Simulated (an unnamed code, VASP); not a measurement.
# SnO in VASP and in the unnamed code

File INCAR:

```
SYSTEM = SnO
ALGO = Normal
EDIFF = 1E-6
ENCUT = 520
GGA = PS
ISIF = 2
ISMEAR = 0
LASPH = .True.
LCHARG = .False.
LREAL = .False.
LWAVE = .False.
NBANDS = 28
NELM = 80
PREC = Accurate
SIGMA = 0.15
```

Contents of KPOINTS:

```
k-points
0
Gamma
  12 12 10
  0 0 0
```

The input POSCAR:

```
SnO
1.0
    3.7759069760      0.0000000000      0.0000000000
    0.0000000000      3.7759069760      0.0000000000
    0.0000000000      0.0000000000      4.4366906968
Sn O
2 2
Direct
    0.0000000000      0.5000000000      0.2425296443
    0.5000000000      0.0000000000      0.7574703557
    0.0000000000      0.0000000000      0.0000000000
    0.5000000000      0.5000000000      0.0000000000
```

Input for the unnamed code:

```yaml
crystal:
  lattice:
    - [3.775906976, 0.0, 0.0]
    - [0.0, 3.775906976, 0.0]
    - [0.0, 0.0, 4.4366906968]
  atoms:
    - { symbol: Sn, position: [0.0, 0.5, 0.2425296443] }
    - { symbol: Sn, position: [0.5, 0.0, 0.7574703557] }
    - { symbol: O, position: [0.0, 0.0, 0.0] }
    - { symbol: O, position: [0.5, 0.5, 0.0] }
basis:
  ecutwfc: 520.0
kpoints:
  mp_grid: { grid: [12, 12, 10] }
hamiltonian:
  xc: pbesol
scf:
  occupations: { method: gaussian, width: 0.15 }
output:
  forces: true
  stress: true
  eigenvalues: true
  write_density: true
  write_potential: true
  elf: true
  volumetric_format: npy
```

Alike in both runs: task single point; functional PBEsol; k mesh 12 × 12 × 10; occupations gaussian, width 0.15 eV; no spin polarisation.

|  | VASP | unnamed code |
| --- | --- | --- |
| version | VASP 6.6.1 | unnamed code |
| potentials or method | VASP PAW PBE potentials, release 64 (Sn_d, O) | scalar-relativistic, plane waves, PAW |
| plane-wave cutoff (eV) | 520 | 520 |
| valence electrons in the cell | 40 | 40 |

The unnamed code gave:

- gap on the k mesh at the Fermi level (eV): none
- pressure (GPa): 8.4
- traceless stress, the component that is largest in VASP (GPa): 1.42
- rms of the force components (eV/Å): 0.567

Which values does VASP return?

gap on the k mesh at the Fermi level (eV): none; pressure (GPa): 8.9; traceless stress, the component that is largest in VASP (GPa): 1.37; rms of the force components (eV/Å): 0.611.

VASP's potentials were made for PBE, not for PBEsol. Atom by atom the forces differ by 0.044 eV/Å (rms over components). A gap of «none» marks a metal or a gap that the smearing closes. The functional is the same, so the differences come from potentials, cutoffs and numerics.

Run times:

- unnamed code: 21 s of wall time on 1 thread of an Intel Xeon Platinum 8259CL (Skylake/Cascade Lake), started by `dft run input.yaml --threads 1 --pin off --max-ram 2048MiB --backend cpu --events-out ev --progress --plain --runs-dir out`.

Each time is that of a single run on a host shared with other jobs, which can slow it. A time includes anything else that the run computed. The unnamed code was a development build.
